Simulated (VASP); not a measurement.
Write the native input for VASP 6.6.1 that does the following.

* Task: single point
* Functional: PBEsol
* Potentials or basis: VASP PAW PBE potentials, release 64 (Ge_d, H)
* Cutoff: 400 eV
* k mesh: 1 × 1 × 1
* Occupations: gaussian, width 0.03 eV
* Spin: no spin polarisation
* Tolerance level: standard
* Purpose: forces
* Further INCAR settings: LREAL = Auto; ALGO = Normal; EDIFF = 1e-06; ISIF = 0

The structure of GeH4 lies in POSCAR:

```
GeH4
1.0
   12.0000000000      0.0000000000      0.0000000000
    0.0000000000     12.0000000000      0.0000000000
    0.0000000000      0.0000000000     12.0000000000
Ge H
1 4
Direct
    0.5048708300      0.4726291700      0.5210166700
    0.6005375000      0.4095958300      0.5777333300
    0.4016291700      0.4701208300      0.5963666700
    0.4774291700      0.4168625000      0.4093000000
    0.5398458300      0.5939041700      0.5040083300
```

This cell differs from its parent crystal: last atom moved by 0.04 Å along z.

One way to write it, as run:

INCAR

```
SYSTEM = GeH4
GGA      = PS             ! functional
ISMEAR   = 0              ! smearing method
SIGMA    = 0.03           ! smearing width, eV
LWAVE    = .False.        ! write WAVECAR
LCHARG   = .False.        ! write CHGCAR
ISIF     = 0              ! what is computed and relaxed
PREC     = Accurate       ! precision mode
LASPH    = .True.         ! aspherical terms in the spheres
LREAL    = Auto         
ALGO     = Normal         ! electronic algorithm
EDIFF    = 1E-6           ! SCF threshold, eV
NELM     = 120            ! most SCF steps
GGA_COMPAT= .False.      
ENCUT    = 400            ! plane-wave cutoff, eV
EFERMI   = MIDGAP       
ROPT     = -0.00025 -0.00025
```

KPOINTS

```
k-points
0
Gamma
  1 1 1
```

Potentials or basis: VASP PAW PBE potentials, release 64 (Ge_d, H).

Launch:

```sh
$ cat potpaw_PBE.64/Ge_d/POTCAR potpaw_PBE.64/H/POTCAR > POTCAR
$ mpirun -np 1 vasp_gam > vasp.out
```

It gave:

The largest force is 0.108 eV/Å and the gap between the frontier levels is 7.42 eV.

Caveat: the cell differs from its parent crystal (last atom moved by 0.04 Å along z); the PAW data sets were made with another functional, which shifts forces and pressure a little.

Wall time 54 s on 1 thread of Intel(R) Xeon(R) Platinum 8488C (Sapphire Rapids), on a shared host, peak memory 0.89 GiB.
